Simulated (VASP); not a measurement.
**C: relaxation of cell and atoms with PBE+D3(BJ)**

The system is C.

```xyz
2
Lattice="0.0000 1.7857 1.7857 1.7857 0.0000 1.7857 1.7857 1.7857 0.0000" Properties=species:S:1:pos:R:3 pbc="T T T"
C     0.0000    0.0000    0.0000
C     0.8929    0.8929    0.8929
```

```
Program                : VASP 6.6.1
Task                   : relaxation of cell and atoms
Functional             : PBE
Dispersion             : D3(BJ)
Potentials or basis    : VASP PAW PBE potentials, release 64 (C)
Cutoff                 : 600 eV
k mesh                 : 12 × 12 × 12
Occupations            : gaussian, width 0.02 eV
Spin                   : no spin polarisation
Dipole correction      : no
Further INCAR settings : ALGO = Normal; EDIFF = 1e-07; IBRION = 2; EDIFFG = -0.005; NSW = 70; ISIF = 3
```

| Property | Result |
| --- | --- |
| Relaxed volume | 5.63 Å³/atom |
| Relaxed cell | a = 2.515 Å, b = 2.515 Å, c = 2.515 Å, α = 60.00°, β = 60.00°, γ = 60.00° |
| Space group after relaxing (to 0.1 Å) | Fd-3m (No. 227) |
| Energy gained by relaxing | 1.2 meV/atom |
| Ionic steps | 3 |
| Pressure after relaxing | 0.0 GPa |
| Band gap on the k mesh | 4.17 eV (least direct gap 5.61 eV) |
| Dispersion energy per atom | -0.193 eV |

Step by step:
| step | energy change (eV) | largest force (eV/Å) | pressure (GPa) | volume (Å³) |
| --- | --- | --- | --- | --- |
| 1 | 0.0000 | 0.0000 | -5.30 | 11.39 |
| 2 | 0.0012 | 0.0000 | 6.86 | 11.08 |
| 3 | -0.0023 | 0.0000 | -0.01 | 11.25 |

Final structure:
```yaml
crystal:
  lattice:
    - [0.00000, 1.77845, 1.77845]
    - [1.77845, 0.00000, 1.77845]
    - [1.77845, 1.77845, 0.00000]
  atoms:
    - { symbol: C, position: [0.00000, 0.00000, 0.00000] }
    - { symbol: C, position: [0.25000, 0.25000, 0.25000] }
```

Levels at points of the mesh, in eV from the valence-band top:
```csv
k point,band 1,band 2,band 3,band 4,band 5,band 6,band 7,band 8
"(0.00, 0.00, 0.00)",-21.59,0.00,0.00,0.00,5.61,5.61,5.61,13.52
"(0.50, 0.00, 0.00)",-15.77,-13.47,-2.82,-2.82,8.49,8.49,8.96,15.77
"(0.50, 0.50, 0.00)",-12.82,-12.82,-6.35,-6.35,4.78,4.78,16.93,16.93
```

Run time: 12 s on 1 thread of Intel(R) Xeon(R) Processor (Emerald Rapids), with other jobs on the host, peak memory 0.13 GiB.

A k mesh can miss the band edges.
